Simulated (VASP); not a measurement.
Set up this calculation in VASP 6.6.1, as the native input.

```
Task                   : single point
Functional             : PBEsol
Potentials or basis    : VASP PAW PBE potentials, release 64 (Ti_sv, C)
Cutoff                 : 520 eV
k mesh                 : 14 × 14 × 14
Occupations            : fermi-dirac, width 0.03 eV
Spin                   : no spin polarisation
Dipole correction      : no
Further INCAR settings : ALGO = Normal; EDIFF = 1e-06; NBANDS = 15
```

The structure of TiC lies in POSCAR:

```
TiC
1.0
    0.0000000000      2.1207200000      2.1640000000
    2.1207200000      0.0000000000      2.1640000000
    2.1207200000      2.1207200000      0.0000000000
Ti C
1 1
Direct
    0.0000000000      0.0000000000      0.0000000000
    0.5000000000      0.5000000000      0.5000000000
```

This cell differs from its parent crystal: equal xx and yy strain of -2 %.

The input as run:

INCAR

```
SYSTEM = TiC
ALGO = Normal
EDIFF = 1E-6
ENCUT = 520
GGA = PS
ISIF = 2
ISMEAR = -1
LASPH = .True.
LCHARG = .False.
LREAL = .False.
LWAVE = .False.
NBANDS = 15
NELM = 100
PREC = Accurate
SIGMA = 0.03
```

KPOINTS

```
k-points
0
Gamma
  14 14 14
  0 0 0
```

Potentials or basis: VASP PAW PBE potentials, release 64 (Ti_sv, C).

Run with:

```bash
$ cat potpaw_PBE.64/Ti_sv/POTCAR potpaw_PBE.64/C/POTCAR > POTCAR
$ mpirun -np 1 vasp_std > vasp.out
```

Results of the run:

```json
{"Pressure": "4.8 GPa", "Band gap on the k mesh": "zero (bands 8 and 9 overlap by 1.20 eV)"}
```

Caveat: the cell differs from its parent crystal (equal xx and yy strain of -2 %); the stress differs along the axes, from -1 to 8 GPa; the PAW data sets were made with another functional, which shifts forces and pressure a little.

Run time: 55 s on 1 thread of Intel(R) Xeon(R) Platinum 8259CL CPU @ 2.50GHz (Skylake/Cascade Lake), on a shared host, peak memory 0.19 GiB.
